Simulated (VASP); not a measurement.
**Cd: single point with PBE**

The system is Cd.

```
Cd
1.0
     3.00071    0.00000    0.00000
    -1.50036    2.59869    0.00000
     0.00000    0.00000    5.92616
Cd
2
Direct
  0.33333 0.66667 0.25000
  0.66667 0.33333 0.75000
```

* Program: VASP 6.6.1
* Task: single point
* Functional: PBE
* Potentials or basis: VASP PAW PBE potentials, release 64 (Cd)
* Cutoff: 520 eV
* k mesh: 12 × 12 × 6
* Occupations: methfessel-paxton, width 0.1 eV
* Spin: no spin polarisation
* Dipole correction: no
* Further INCAR settings: ALGO = Normal; EDIFF = 1e-07; NBANDS = 19

```yaml
Pressure: 0.2 GPa
Band_gap_on_the_k_mesh: zero (bands 12 and 13 overlap by 4.11 eV)
```

Levels at points of the mesh, in eV from the Fermi level:
| k point | band 10 | band 11 | band 12 | band 13 | band 14 | band 15 |
| --- | --- | --- | --- | --- | --- | --- |
| (0.00, 0.00, 0.00) | -8.38 | -8.33 | -3.47 | -2.81 | 9.09 | 13.22 |
| (0.50, 0.00, 0.00) | -8.08 | -1.97 | -1.55 | 1.71 | 2.72 | 3.06 |
| (0.00, 0.00, 0.50) | -8.46 | -7.01 | -7.01 | 2.93 | 2.93 | 14.93 |
| (0.50, 0.00, 0.50) | -8.09 | -1.24 | -1.24 | 0.14 | 0.14 | 7.40 |

It took 38 s on 1 thread of Intel(R) Xeon(R) Platinum 8259CL CPU @ 2.50GHz (Skylake/Cascade Lake), with other jobs on the host, peak memory 0.2 GiB.
